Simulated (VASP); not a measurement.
Here is a VASP 6.6.1 calculation.

Contents of INCAR:

```
SYSTEM = ZrWSe3
ALGO     = Normal         ! electronic algorithm
EDIFF    = 1E-6           ! SCF threshold, eV
ENCUT    = 500            ! plane-wave cutoff, eV
GGA      = PE             ! functional
GGA_COMPAT= .FALSE.      
ISIF     = 2              ! what is computed and relaxed
ISMEAR   = 0              ! smearing method
LASPH    = .TRUE.         ! aspherical terms in the spheres
LCHARG   = .FALSE.        ! write CHGCAR
LREAL    = .FALSE.        ! projectors in reciprocal space
LWAVE    = .FALSE.        ! write WAVECAR
NBANDS   = 30             ! bands
NELM     = 120            ! most SCF steps
PREC     = Accurate       ! precision mode
SIGMA    = 0.15           ! smearing width, eV
```

KPOINTS

```
k-points
0
G
  3 3 3
  0 0 0
```

POSCAR

```
ZrWSe3
1.0
    0.0000000000      3.2153162681      6.4209573015
    3.2157751418      0.0000000000      6.4209573015
    3.2157751418      3.2153162681      0.0000000000
Zr W Se
1 1 3
Direct
    1.0720272755      1.0720272755     -0.0720272755
    0.6112890980      0.6112890980      0.3887109020
    0.1933293168      0.1933293168      0.3066706832
    0.6933293168      0.6933293168      0.8066706832
    0.4287515428      0.4287515428      0.5712484572
```

Potentials or basis: VASP PAW PBE potentials, release 64 (Zr_sv, W_sv, Se).

The run is started by

```sh
$ cat potpaw_PBE.64/Zr_sv/POTCAR potpaw_PBE.64/W_sv/POTCAR potpaw_PBE.64/Se/POTCAR > POTCAR
$ mpirun -np 1 vasp_std > vasp.out
```

(1) What does it give for the band gap on the k mesh?

(2) Estimate the pressure.

(3) Predict the largest force.

## Answers

(1) zero (bands 22 and 23 overlap by 0.39 eV).

(2) 0.4 GPa.

(3) 0.047 eV/Å.

Caveat: the k points lie up to 0.49 Å⁻¹ apart; spin-orbit coupling is left out, which moves the levels of the heavy elements.

The PBE single point behind this (5 atoms in its input) took 56 s of wall time on one MPI rank of Intel Xeon 8481C. The host was shared with other jobs, which can slow a run.
